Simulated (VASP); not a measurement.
# Si3Ge (P-4m2) in VASP: a series of runs

Aim: see how the results for Si3Ge move with the level of theory and the settings. Levels: PBE, LDA, r2SCAN. Tasks: single point.

Everything below comes from runs of VASP 6.6.1. Logs are shortened: lines on timing, memory, paths and dates and some standing lists are left out, and cuts for length are marked.

## Step 1: The cell of the first run

Symmetry: P-4m2, No. 115, tetragonal system. The conventional cell has a = 3.888 Å, b = 3.888 Å, c = 5.484 Å, α = 90.00°, β = 90.00°, γ = 90.00°. Si (site symmetry 2mm) has 2 Si at 2.36 Å and 2 Ge at 2.39 Å within 3.1 Å. Si (site symmetry -4m2) has 4 Si at 2.36 Å within 3.1 Å. Ge (site symmetry -4m2) has 4 Si at 2.39 Å within 3.2 Å.

## Step 2: Single point, PBE

Contents of INCAR:

```
PREC = Accurate
ENCUT = 520
EDIFF = 1E-6
ISMEAR = 0
SIGMA = 0.01
LREAL = F
LASPH = T
NELM = 60
ALGO = Normal
ISIF = 2
LWAVE = F
LCHARG = F
GGA = PE
NBANDS = 21
```

Contents of KPOINTS:

```
regular mesh
0
Gamma
  6 6 4
```

Contents of POSCAR:

```
Si3Ge
1.0
    3.8880966193      0.0000000000      0.0000000000
    0.0000000000      3.8880966193      0.0000000000
    0.0000000000      0.0000000000      5.4836775956
Si Ge
3 1
Direct
    0.5000000000      0.0000000000      0.7548774917
    0.5000000000      0.5000000000      0.0000000000
    0.0000000000      0.5000000000      0.2451225083
    0.0000000000      0.0000000000      0.5000000000
```

Potentials or basis: VASP PAW PBE potentials, release 64 (Si, Ge_d).

Started as:

```console
cat potpaw_PBE.64/Si/POTCAR potpaw_PBE.64/Ge_d/POTCAR > POTCAR
mpirun -np 1 vasp_std > vasp.out
```

OUTCAR:

```text
PREC = Accurate
   ENCUT = 520
   EDIFF = 1E-6
   ISMEAR = 0
   LREAL = F
   LASPH = T
   NELM = 60
   ISIF = 2
   GGA = PE

 ion  position               nearest neighbor table
   1  0.500  0.000  0.755-   2 2.36   2 2.36   4 2.39   4 2.39
   2  0.500  0.500  0.000-   1 2.36   3 2.36   1 2.36   3 2.36
   3  0.000  0.500  0.245-   2 2.36   2 2.36   4 2.39   4 2.39
   4  0.000  0.000  0.500-   1 2.39   3 2.39   3 2.39   1 2.39

  LATTYP: Found a simple tetragonal cell.
 ALAT       =     3.8880966193
 C/A-ratio  =     1.4103758555

  Lattice vectors:

 A1 = (   3.8880966193,   0.0000000000,   0.0000000000)
 A2 = (   0.0000000000,   3.8880966193,   0.0000000000)
 A3 = (   0.0000000000,   0.0000000000,   5.4836775956)

Analysis of symmetry for initial positions (statically):
=====================================================================
 Subroutine PRICEL returns:
 Original cell was already a primitive cell.

 Routine SETGRP: Setting up the symmetry group for a
 simple tetragonal supercell.

 Subroutine GETGRP returns: Found  8 space group operations
 (whereof  8 operations were pure point group operations)
 out of a pool of 16 trial point group operations.

The static configuration has the point symmetry D_2d.

Analysis of symmetry for dynamics (positions and initial velocities):
=====================================================================
 Subroutine PRICEL returns:
 Original cell was already a primitive cell.

 Routine SETGRP: Setting up the symmetry group for a
 simple tetragonal supercell.

 Subroutine GETGRP returns: Found  8 space group operations
 (whereof  8 operations were pure point group operations)
 out of a pool of 16 trial point group operations.

The dynamic configuration has the point symmetry D_2d.

 Subroutine INISYM returns: Found  8 space group operations
 (whereof  8 operations are pure point group operations),
 and found     1 'primitive' translations

----------------------------------------------------------------------------------------

                                     Primitive cell

  volume of cell :      82.8984

  direct lattice vectors                    reciprocal lattice vectors
     3.888096619  0.000000000  0.000000000     0.257195255  0.000000000  0.000000000
[... 88 lines left out ...]
   ENCUT  =  520.0 eV  38.22 Ry    6.18 a.u.   7.23  7.23 10.20*2*pi/ulx,y,z
   NELM   =     60;   NELMIN=  2; NELMDL= -5     # of ELM steps
   EDIFF  = 0.1E-05   stopping-criterion for ELM
   LREAL  =      F    real-space projection
   EDIFFG = 0.1E-04   stopping-criterion for IOM
   NSW    =      0    number of steps for IOM
   IBRION =     -1    ionic relax: 0-MD 1-quasi-New 2-CG
   NFREE  =      0    steps in history (QN), initial steepest desc. (CG)
   ISIF   =      2    stress and relaxation
   ISYM   =      2    0-nonsym 1-usesym 2-fastsym
   POTIM  = 0.5000    time-step for ionic-motion
   TEBEG  =    0.0;   TEEND  =   0.0 temperature during run
   PSTRESS=    0.0 pullay stress
   NELECT =      26.0000    total number of electrons
   NUPDOWN=      -1.0000    fix difference up-down
   EMIN   =  10.00;   EMAX   =-10.00  energy-range for DOS
   EFERMI =   0.00;   METHOD = LEGACY
   ISMEAR =     0;   SIGMA  =   0.01  broadening in eV -4-tet -1-fermi 0-gaus
   EFERMI_NEDOS =   21; number of points for ismear=-14 and -15
   IALGO  =     38    algorithm
   IMIX   =      4    mixing-type and parameters
     AMIX     =   0.40;   BMIX     =  1.00
     AMIX_MAG =   1.60;   BMIX_MAG =  1.00
  volume/ion in A,a.u.               =      20.72       139.86
  Fermi-wavevector in a.u.,A,eV,Ry     =   1.112288  2.101920 16.832920  1.237185
  Thomas-Fermi vector in A             =   2.248861
   LORBIT       =      0    0 simple, 1 ext, 2 COOP (PROOUT), +10 PAW based schemes
   GGA     = PE    functional components
   LHFCALC =     F    Hartree Fock is set to
   AEXX    =    0.0000 exact exchange contribution
   IVDW    =     0    specifies the selected vdW correction
   LEPSILON=     F    determine dielectric tensor
   LRPA    =     F    only Hartree local field effects (RPA)
 non-spin polarized calculation
 Gauss-broadening in eV      SIGMA  =   0.01
  energy-cutoff  :      520.00
  volume of cell :       82.90
 maximum number of plane-waves:      2252
 NGX is ok and might be reduce to    30
   NGX = 15   NGY = 15   NGZ = 21

 number of electron      26.0000021 magnetization

 Free energy of the ion-electron system (eV)
  ---------------------------------------------------
  ext. energy  EPLUGINS =         0.00000000
  ---------------------------------------------------
  free energy    TOTEN  =       -20.70793965 eV

  energy without entropy =      -20.70793965  energy(sigma->0) =      -20.70793965

 E-fermi :   5.6560     XC(G=0):  -9.5431

 val. band max:        5.5750596359   @ k =   0.0000   0.0000   0.0000
 cond. band min:       5.9584669428   @ k =   0.5000   0.5000   0.0000
 fundamental gap:      0.3834073070
 Fermi energy:         5.6560032763

 k-point     1 :       0.0000    0.0000    0.0000
  band No.  band energies     occupation
      1     -18.6457      2.00000
      2     -18.6367      2.00000
      3     -18.6367      2.00000
      4     -18.6159      2.00000
      5     -18.6100      2.00000
      6      -6.5962      2.00000
[... 565 lines left out ...]
     20      13.0274      0.00000
     21      13.2424      0.00000

 [... further k-points ...]

------------------------ aborting loop because EDIFF is reached ----------------------------------------

  FORCE on cell =-STRESS in cart. coord.  units (eV):
  Direction    XX          YY          ZZ          XY          YZ          ZX
  --------------------------------------------------------------------------------------
  -------------------------------------------------------------------------------------
  Total        0.8907160      0.8907160      0.8696975      0.0000000      0.0000000      0.0000000
  in kB       17.2148735     17.2148735     16.8086484      0.0000000      0.0000000      0.0000000
  external PRESSURE =      17.0794651 kB  Pullay stress =       0.0000000 kB

 VOLUME and BASIS-vectors are now :
 -----------------------------------------------------------------------------
  energy-cutoff  :      520.00
  volume of cell :       82.90
      direct lattice vectors                 reciprocal lattice vectors
     3.888096619  0.000000000  0.000000000     0.257195255  0.000000000  0.000000000
     0.000000000  3.888096619  0.000000000     0.000000000  0.257195255  0.000000000
     0.000000000  0.000000000  5.483677596     0.000000000  0.000000000  0.182359372

 POSITION                                       TOTAL-FORCE (eV/Angst)
 -----------------------------------------------------------------------------------
      1.94405      0.00000      4.13950        -0.000000     -0.000000      0.087750
      1.94405      1.94405      0.00000         0.000000      0.000000      0.000000
      0.00000      1.94405      1.34417         0.000000      0.000000     -0.087750
      0.00000      0.00000      2.74184         0.000000      0.000000      0.000000
 -----------------------------------------------------------------------------------
    total drift:                                0.000000      0.000000     -0.000000

  FREE ENERGIE OF THE ION-ELECTRON SYSTEM (eV)
  ---------------------------------------------------
  free  energy   TOTEN  =       -20.7079396489 eV

  energy  without entropy=      -20.7079396489  energy(sigma->0) =      -20.70793965
```

OSZICAR:

```text
N       E                     dE             d eps       ncg     rms          rms(c)
DAV:   1     0.160253621742E+03    0.16025E+03   -0.12072E+04  1536   0.199E+03
DAV:   2     0.233708170926E+01   -0.15792E+03   -0.15067E+03  1349   0.532E+02
DAV:   3    -0.201625179169E+02   -0.22500E+02   -0.22295E+02  1560   0.107E+02
DAV:   4    -0.209938570088E+02   -0.83134E+00   -0.83077E+00  1498   0.219E+01
DAV:   5    -0.210142457649E+02   -0.20389E-01   -0.20388E-01  1601   0.397E+00    0.629E+00
DAV:   6    -0.208023025003E+02    0.21194E+00   -0.11107E-01  1485   0.196E+00    0.380E+00
DAV:   7    -0.207048587407E+02    0.97444E-01   -0.21127E-01  1390   0.239E+00    0.246E-01
DAV:   8    -0.207070005183E+02   -0.21418E-02   -0.15933E-02  1491   0.104E+00    0.144E-01
DAV:   9    -0.207078332553E+02   -0.83274E-03   -0.16478E-03  1477   0.274E-01    0.820E-02
DAV:  10    -0.207078849256E+02   -0.51670E-04   -0.82660E-05  1582   0.616E-02    0.455E-02
DAV:  11    -0.207079399339E+02   -0.55008E-04   -0.94864E-05  1380   0.573E-02    0.169E-02
DAV:  12    -0.207079396489E+02    0.28495E-06   -0.26899E-06  1551   0.168E-02
   1 F= -.20707940E+02 E0= -.20707940E+02  d E =-.275214E-32
```

stdout:

```text
POSCAR found type information on POSCAR SiGe
 POSCAR found :  2 types and       4 ions
 scaLAPACK will be used
 LDA part: xc-table for (Slater+PW92), standard interpolation
 POSCAR, INCAR and KPOINTS ok, starting setup
 FFT: planning ... GRIDC
 FFT: planning ... GRID_SOFT
 FFT: planning ... GRID
 WAVECAR not read
 entering main loop
```

Run time: 59 s. Hardware: 1 thread of Intel Xeon 8259CL, shared host; peak memory 0.21 GiB.

Results:

- Free energy: -20.7079 eV
- Pressure: 1.7 GPa
- Largest force: 0.088 eV/Å
- Band gap on the k mesh: 0.38 eV (least direct gap 0.64 eV)

Forces on the atoms (eV/Å):
```
Si   0.000  0.000  0.088
Si   0.000  0.000  0.000
Si   0.000  0.000 -0.088
Ge   0.000  0.000  0.000
```

A k mesh can miss the band edges.

## Step 3: Single point, LDA

Contents of INCAR:

```
SYSTEM = Si3Ge
ALGO = Normal
EDIFF = 1E-7
ENCUT = 520
GGA = CA
ISIF = 2
ISMEAR = 0
LASPH = .TRUE.
LCHARG = .FALSE.
LREAL = .FALSE.
LWAVE = .FALSE.
NBANDS = 21
NELM = 80
PREC = Accurate
SIGMA = 0.01
```

Contents of KPOINTS:

```
k-points
0
G
  6 6 4
  0 0 0
```

POSCAR is that of step 2.

Potentials or basis: VASP PAW LDA potentials, release 64 (Si, Ge_d).

Started as:

```console
cat potpaw_LDA.64/Si/POTCAR potpaw_LDA.64/Ge_d/POTCAR > POTCAR
mpirun -np 1 vasp_std > vasp.out
```

Wall time 68 s (1 thread of Intel Xeon 8259CL, shared host); peak memory 0.18 GiB.

It converged, with:

```yaml
Free_energy: -23.0176 eV
Pressure: -2.1 GPa
Band_gap_on_the_k_mesh: 0.28 eV (least direct gap 0.53 eV)
```

Stress tensor (GPa, compression positive):
```
-2.03  0.00  0.00
 0.00 -2.03  0.00
 0.00  0.00 -2.13
```

Levels at points of the mesh, in eV from the valence-band top:
| k point | band 10 | band 11 | band 12 | band 13 | band 14 | band 15 | band 16 | band 17 |
| --- | --- | --- | --- | --- | --- | --- | --- | --- |
| (0.00, 0.00, 0.00) | -2.93 | -0.04 | 0.00 | 0.00 | 0.53 | 0.72 | 2.32 | 2.51 |
| (0.50, 0.00, 0.00) | -3.82 | -3.76 | -1.51 | -1.27 | 2.09 | 2.44 | 4.60 | 4.77 |
| (0.50, 0.50, 0.00) | -2.95 | -2.90 | -2.90 | -2.86 | 0.28 | 0.72 | 0.72 | 0.87 |
| (0.00, 0.00, 0.50) | -2.05 | -2.05 | -1.83 | -1.83 | 0.83 | 1.15 | 2.99 | 3.10 |
| (0.50, 0.00, 0.50) | -1.41 | -1.26 | -1.22 | -1.12 | 0.85 | 1.31 | 3.19 | 3.30 |
| (0.50, 0.50, 0.50) | -3.92 | -3.90 | -3.90 | -3.81 | 4.13 | 4.30 | 4.30 | 4.44 |

A k mesh can miss the band edges.

## Step 4: Single point, PBE

Contents of INCAR:

```
SYSTEM = Si3Ge
ALGO     = Normal         ! electronic algorithm
EDIFF    = 1E-7           ! SCF threshold, eV
ENCUT    = 520            ! plane-wave cutoff, eV
GGA      = PE             ! functional
ISIF     = 2              ! what is computed and relaxed
ISMEAR   = 0              ! smearing method
LASPH    = .TRUE.         ! aspherical terms in the spheres
LCHARG   = .FALSE.        ! write CHGCAR
LREAL    = .FALSE.        ! projectors in reciprocal space
LWAVE    = .FALSE.        ! write WAVECAR
NBANDS   = 21             ! bands
NELM     = 80             ! most SCF steps
PREC     = Accurate       ! precision mode
SIGMA    = 0.01           ! smearing width, eV
```

KPOINTS is that of step 3.

POSCAR is that of step 3.

Potentials or basis: VASP PAW PBE potentials, release 64 (Si, Ge_d).

Started as:

```console
cat potpaw_PBE.64/Si/POTCAR potpaw_PBE.64/Ge_d/POTCAR > POTCAR
mpirun -np 1 vasp_std > vasp.out
```

It took 60 s on 1 thread of Intel Xeon 8259CL, shared host; peak memory 0.21 GiB.

Results (log left out):

```yaml
Free_energy: -20.7079 eV
Pressure: 1.7 GPa
Largest_force: 0.088 eV/Å
Band_gap_on_the_k_mesh: 0.38 eV (least direct gap 0.64 eV)
```

Forces in eV/Å, atoms in the order of the input:
```
Si   0.000  0.000  0.088
Si   0.000  0.000  0.000
Si   0.000  0.000 -0.088
Ge   0.000  0.000  0.000
```

Levels at points of the mesh, in eV from the valence-band top:
| k point | band 9 | band 10 | band 11 | band 12 | band 13 | band 14 | band 15 | band 16 | band 17 | band 18 |
| --- | --- | --- | --- | --- | --- | --- | --- | --- | --- | --- |
| (0.00, 0.00, 0.00) | -2.93 | -2.93 | -0.03 | 0.00 | 0.00 | 0.64 | 0.81 | 2.48 | 2.55 | 2.55 |
| (0.50, 0.00, 0.00) | -5.52 | -3.79 | -3.73 | -1.52 | -1.26 | 2.17 | 2.54 | 4.63 | 4.82 | 5.03 |
| (0.50, 0.50, 0.00) | -7.88 | -2.96 | -2.90 | -2.90 | -2.84 | 0.38 | 0.82 | 0.82 | 0.96 | 9.68 |
| (0.00, 0.00, 0.50) | -3.55 | -2.06 | -2.06 | -1.82 | -1.82 | 0.91 | 1.23 | 3.09 | 3.19 | 5.59 |
| (0.50, 0.00, 0.50) | -6.95 | -1.43 | -1.27 | -1.22 | -1.11 | 0.97 | 1.41 | 3.23 | 3.35 | 3.49 |
| (0.50, 0.50, 0.50) | -7.71 | -3.88 | -3.87 | -3.87 | -3.80 | 4.22 | 4.38 | 4.38 | 4.53 | 4.70 |

## Step 5: Single point, r2SCAN

POSCAR is that of step 4.

Contents of INCAR.step1:

```
SYSTEM = Si3Ge
PREC = Accurate
ENCUT = 520
ISMEAR = 0
SIGMA = 0.01
LREAL = .FALSE.
LASPH = .TRUE.
NELM = 60
NBANDS = 21
GGA = PE
ALGO = Normal
EDIFF = 1E-4
LWAVE = .TRUE.
LCHARG = .FALSE.
```

Contents of INCAR.step2:

```
SYSTEM = Si3Ge
PREC = Accurate
ENCUT = 520
EDIFF = 1E-7
ISMEAR = 0
SIGMA = 0.01
LREAL = .FALSE.
LASPH = .TRUE.
NELM = 60
ALGO = Normal
ISIF = 2
LWAVE = .FALSE.
LCHARG = .TRUE.
METAGGA = R2SCAN
LMIXTAU = .TRUE.
LELF = .TRUE.
LVHAR = .TRUE.
NBANDS = 21
ISTART = 1
```

Contents of KPOINTS:

```
regular mesh
0
G
  6 6 4
  0 0 0
```

Started as:

```console
cat potpaw_PBE.64/Si/POTCAR potpaw_PBE.64/Ge_d/POTCAR > POTCAR
cp INCAR.step1 INCAR
mpirun -np 1 vasp_std > vasp.out
cp INCAR.step2 INCAR
mpirun -np 1 vasp_std > vasp.out
```

Run time: 4.8 min. Hardware: 1 thread of Intel Xeon 8259CL, shared host; peak memory 0.22 GiB.

Results (log left out):

* Free energy: -40.1457 eV
* Pressure: -0.1 GPa
* Largest force: 0.020 eV/Å
* Band gap on the k mesh: 0.58 eV (least direct gap 0.85 eV)

Forces in eV/Å, atoms in the order of the input:
```
Si   0.000  0.000  0.020
Si   0.000  0.000  0.000
Si   0.000  0.000 -0.020
Ge   0.000  0.000  0.000
```

Levels at points of the mesh, in eV from the valence-band top:
```csv
k point,band 9,band 10,band 11,band 12,band 13,band 14,band 15,band 16,band 17,band 18
"(0.00, 0.00, 0.00)",-3.09,-3.09,-0.03,0.00,0.00,0.85,1.02,2.73,2.73,2.78
"(0.50, 0.00, 0.00)",-5.73,-3.95,-3.89,-1.61,-1.34,2.45,2.83,4.97,5.13,5.44
"(0.50, 0.50, 0.00)",-8.21,-3.12,-3.06,-3.06,-3.00,0.58,1.04,1.04,1.20,10.43
"(0.00, 0.00, 0.50)",-3.64,-2.17,-2.17,-1.92,-1.92,1.11,1.44,3.41,3.53,5.96
"(0.50, 0.00, 0.50)",-7.24,-1.51,-1.34,-1.30,-1.18,1.28,1.75,3.48,3.58,3.75
"(0.50, 0.50, 0.50)",-8.04,-4.05,-4.05,-4.05,-3.97,4.52,4.73,4.73,4.89,5.10
```

Caveat: the PAW data sets were made with another functional, which shifts forces and pressure a little. A k mesh can miss the band edges.

## Step 6: Single point, PBE, non-collinear spin, zero start, spin-orbit coupling

Contents of INCAR:

```
SYSTEM = Si3Ge
ALGO = Normal
EDIFF = 1E-6
ENCUT = 520
GGA = PE
GGA_COMPAT = .FALSE.
ISIF = 2
ISMEAR = -1
LASPH = .TRUE.
LCHARG = .TRUE.
LORBIT = 11
LORBMOM = .TRUE.
LREAL = .FALSE.
LSORBIT = .TRUE.
LVHAR = .TRUE.
LWAVE = .FALSE.
MAGMOM = 0 0 0 0 0 0 0 0 0 0 0 0
NBANDS = 40
NELM = 150
PREC = Accurate
SIGMA = 0.02
```

Contents of KPOINTS:

```
k-points
0
G
  4 4 4
  0 0 0
```

POSCAR is that of step 5.

Potentials or basis: VASP PAW PBE potentials, release 64 (Si, Ge_d).

Started as:

```console
cat potpaw_PBE.64/Si/POTCAR potpaw_PBE.64/Ge_d/POTCAR > POTCAR
mpirun -np 1 vasp_ncl > vasp.out
```

It took 4.5 min on 1 thread of Intel Xeon 8259CL, shared host; peak memory 0.39 GiB.

It converged, with:

| Item | Value |
| --- | --- |
| Free energy | -20.5973 eV |
| Pressure | 1.9 GPa |
| Largest force | 0.097 eV/Å |
| Net moment | 0.00 μB per cell |
| Valence electrons inside the program's atomic spheres | Si 1.67, 1.68 (each value once); Ge 12.50 |

Forces on the atoms (eV/Å):
```
Si   0.000  0.000  0.097
Si   0.000  0.000  0.000
Si   0.000  0.000 -0.097
Ge   0.000  0.000  0.000
```

Stress tensor (GPa, compression positive):
```
2.26 0.00 0.00
0.00 2.26 0.00
0.00 0.00 1.06
```

Moments on the atoms (μB; x, y, z):
```
Si  0.00 0.00 0.00
Si  0.00 0.00 0.00
Si  0.00 0.00 0.00
Ge  0.00 0.00 0.00
```

Caveat: the k points lie up to 0.40 Å⁻¹ apart.

## Step 7: Summary

```tsv
level	potentials or basis	spin	k mesh	smearing	gap on the mesh (eV)	pressure (GPa)	largest force (eV/Å)
PBE	VASP PAW PBE potentials, release 64 (Si, Ge_d)	off	6 × 6 × 4	gaussian 0.01 eV	0.38	1.7	0.09
LDA	VASP PAW LDA potentials, release 64 (Si, Ge_d)	off	6 × 6 × 4	gaussian 0.01 eV	0.28	-2.1	-
r2SCAN	VASP PAW PBE potentials, release 64 (Si, Ge_d)	off	6 × 6 × 4	gaussian 0.01 eV	0.58	-0.1	0.02
PBE	VASP PAW PBE potentials, release 64 (Si, Ge_d)	non-collinear, zero start, SOC	4 × 4 × 4	fermi-dirac 0.02 eV	-	1.9	0.10
```

Alike in all rows: task single point; cell as given; cutoff (eV) 520.

Caveats: some runs use coarse meshes; the PAW data sets were made with another functional, which shifts forces and pressure a little (at least some runs).

Total energies depend on the potentials used, so only differences within one code and one set of settings carry meaning.
